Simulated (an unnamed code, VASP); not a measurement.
**Two plane-wave programs on Ge2Sb2Te**

Contents of INCAR:

```
SYSTEM = Ge2Sb2Te
PREC     = Accurate       ! precision mode
ENCUT    = 500            ! plane-wave cutoff, eV
EDIFF    = 1E-7           ! SCF threshold, eV
ISMEAR   = 0              ! smearing method
SIGMA    = 0.2            ! smearing width, eV
LREAL    = .False.        ! projectors in reciprocal space
LASPH    = .True.         ! aspherical terms in the spheres
NELM     = 120            ! most SCF steps
ALGO     = Normal         ! electronic algorithm
ISIF     = 3              ! what is computed and relaxed
LWAVE    = .False.        ! write WAVECAR
LCHARG   = .False.        ! write CHGCAR
GGA      = PE             ! functional
IBRION   = 2              ! ionic algorithm
NSW      = 36             ! ionic steps
EDIFFG   = -0.08          ! ionic threshold
GGA_COMPAT= .False.      
NELMIN   = 4
```

File KPOINTS:

```
regular mesh
0
Gamma
  5 5 2
  0 0 0
```

Contents of POSCAR:

```
Ge2Sb2Te
1.0
    4.1000000000      0.0000000000      0.0000000000
   -2.0500000000      3.5507041600      0.0000000000
    0.0000000000      0.0000000000      8.7000000000
Ge Sb Te
2 2 1
Direct
    0.6666666700      0.3333333300      0.7200000000
    0.3333333300      0.6666666700      0.2800000000
    0.3333333300      0.6666666700      0.6300000000
    0.6666666700      0.3333333300      0.3700000000
    0.0000000000      0.0000000000      0.0000000000
```

Input for the unnamed code:

```yaml
crystal:
  lattice:
    - [4.1, 0.0, 0.0]
    - [-2.05, 3.55070416, 0.0]
    - [0.0, 0.0, 8.7]
  atoms:
    - { symbol: Ge, position: [0.66666667, 0.33333333, 0.72] }
    - { symbol: Ge, position: [0.33333333, 0.66666667, 0.28] }
    - { symbol: Sb, position: [0.33333333, 0.66666667, 0.63] }
    - { symbol: Sb, position: [0.66666667, 0.33333333, 0.37] }
    - { symbol: Te, position: [0.0, 0.0, 0.0] }
basis:
  ecutwfc: 420
kpoints:
  mp_grid: { grid: [5, 5, 2] }
hamiltonian:
  xc: pbe
scf:
  occupations: { method: gaussian, width: 0.2 }
  lower_state_search: "off"
output:
  forces: true
  stress: true
  eigenvalues: true
relax:
  adjacent_minimum: "off"
  f_tol: 0.08
  max_steps: 16
  cell: { stress_tol: 0.8 }
```

Alike in both runs: task relaxation of cell and atoms; functional PBE; k mesh 5 × 5 × 2; occupations gaussian, width 0.2 eV; no spin polarisation.

|  | VASP | unnamed code |
| --- | --- | --- |
| version | VASP 6.6.1 | unnamed code |
| potentials or method | VASP PAW PBE potentials, release 64 (Ge_d, Sb, Te), cutoff 500 eV | scalar-relativistic, plane waves, PAW |
| valence electrons in the cell | 44 | 74 |

The unnamed code gave:

| Quantity | Value |
| --- | --- |
| gap on the k mesh at the Fermi level, each at its own relaxed structure (eV) | none |
| relaxed volume (Å³/atom) | 26.66 |
| relaxed length of the cell vector where the two differ most (Å) | 8.998 |

Q: What did VASP give for the same quantities?

A: gap on the k mesh at the Fermi level, each at its own relaxed structure (eV): none; relaxed volume (Å³/atom): 26.47; relaxed length of the cell vector where the two differ most (Å): 9.086.

A gap of «none» marks a metal or a gap that the smearing closes. VASP's potentials hold 44 valence electrons a cell and the unnamed code's 74, so a difference there can come from the potentials and not from the codes.

The k mesh is coarse, so the values compare programs but aren't converged. Spin-orbit coupling is off throughout.

Cost of the runs:

|  | unnamed code | VASP |
| --- | --- | --- |
| wall time | 29 s | not given |
| run on | 1 thread | 1 core |
| processor | Intel Xeon Platinum 8488C (Sapphire Rapids) | Intel Xeon 8259CL |
| launch command | `dft run input.yaml --threads 1 --pin off --max-ram 2560MiB --backend cpu --events-out ev --progress --plain --runs-dir out` | `mpirun -np 1 vasp_std > vasp.out` |

Each time is that of a single run on a host shared with other jobs, which can slow it. The unnamed code's time covers its whole relaxation, of 7 steps. The unnamed code was a development build. These times show the scale of the cost.
